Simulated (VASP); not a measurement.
Runs of VASP 6.6.1 on Si3Ge. The typed cell holds 16 atoms: a = 10.987 Å, b = 5.493 Å, c = 5.493 Å, α = 90.00°, β = 90.00°, γ = 90.00°. 

| level | k mesh | smearing | gap on the mesh (eV) | pressure (GPa) | largest force (eV/Å) |
| --- | --- | --- | --- | --- | --- |
| PBEsol | 2 × 2 × 2, shifted | gaussian 0.01 eV | 1.53 | 0.1 | 1.18 |
| PBEsol+D3(BJ) | 2 × 2 × 2, shifted | fermi-dirac 0.05 eV | 1.53 | (a) | 1.17 |
| PBEsol | 2 × 2 × 1 | fermi-dirac 0.05 eV | 0.32 | 0.4 | 1.22 |
| PBEsol | 2 × 2 × 2 | fermi-dirac 0.05 eV | 0.32 | 0.3 | 1.20 |
| PBEsol | 2 × 2 × 2, shifted | fermi-dirac 0.05 eV | 1.53 | 0.1 | 1.18 |

Alike in all rows: task single point; potentials or basis VASP PAW PBE potentials, release 64 (Ge_d, Si); no spin polarisation; cell as given; cutoff (eV) 520.

**Question.** Estimate the missing entries.

**Answer.** (a) -1.7.

Caveats: all runs use coarse meshes; the PAW data sets were made with another functional, which shifts forces and pressure a little; a shifted mesh leaves out Γ, where band edges can lie (at least some runs); three body term missing (at least some runs).

A k mesh can miss the band edges, and the runs leave out spin-orbit coupling on Ge.

Wall-clock times with 16 atoms in the input: PBEsol+D3(BJ) single point, 1.8 min; PBEsol single point (4 runs), 1.8 to 3.9 min each. They ran on one MPI rank of Intel Xeon Platinum 8259CL (Skylake/Cascade Lake). Launch command: `mpirun -np 1 vasp_std > vasp.out`. This isn't a like-for-like benchmark. The hosts were shared with other jobs.
